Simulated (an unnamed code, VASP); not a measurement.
## NiO: VASP beside the unnamed code

```
CELL_PARAMETERS angstrom
0.00000 2.08590 -2.08590
0.00000 2.08590 2.08590
4.17180 0.00000 0.00000
ATOMIC_POSITIONS crystal
Ni 0.00000 0.00000 0.00000
Ni 0.50000 0.50000 0.50000
O 0.00000 0.00000 0.50000
O 0.50000 0.50000 0.00000
```

Alike in both runs: task relaxation of cell and atoms; functional PBE; k mesh 6 × 6 × 6; occupations gaussian, width 0.1 eV; collinear spin; Hubbard terms Ni d U = 4.2 eV.

|  | VASP | unnamed code |
| --- | --- | --- |
| version | VASP 6.6.1 | unnamed code |
| potentials or method | VASP PAW PBE potentials, release 64 (Ni, O) | scalar-relativistic, plane waves, PAW |
| plane-wave cutoff (eV) | 600 | 420 |
| valence electrons in the cell | 32 | 48 |

The unnamed code gave:

* gap on the k mesh at the Fermi level, each at its own relaxed structure (eV): 1.52
* net moment per atom (μB): 0.00
* size of the moment on the site where the two differ most (μB): 1.70
* relaxed volume (Å³/atom): 9.64

Q: What did VASP give for the same quantities?

A: gap on the k mesh at the Fermi level, each at its own relaxed structure (eV): 1.61; net moment per atom (μB): 0.00; size of the moment on the site where the two differ most (μB): 1.77; relaxed volume (Å³/atom): 9.33.

Site moments also hang on the region over which each program counts them. The programs project onto different local orbitals, so the same U acts differently, and such runs can settle in different states. VASP's potentials hold 32 valence electrons a cell and the unnamed code's 48, so a difference there can come from the potentials and not from the codes.

Cost of the runs:

|  | VASP | unnamed code |
| --- | --- | --- |
| wall time | not given | 37 s |
| run on | 1 core | 1 thread |
| processor | Intel Xeon 8259CL | Arm Neoverse V1 |
| launch command | `mpirun -np 1 vasp_std > vasp.out` | `dft run input.yaml --threads 1 --pin off --max-ram 3072MiB --backend cpu --events-out ev --progress --plain --runs-dir out` |

Each run was timed once on a shared host, so it is rough. The unnamed code's time covers its whole relaxation, of 6 steps. The unnamed code was a development build.
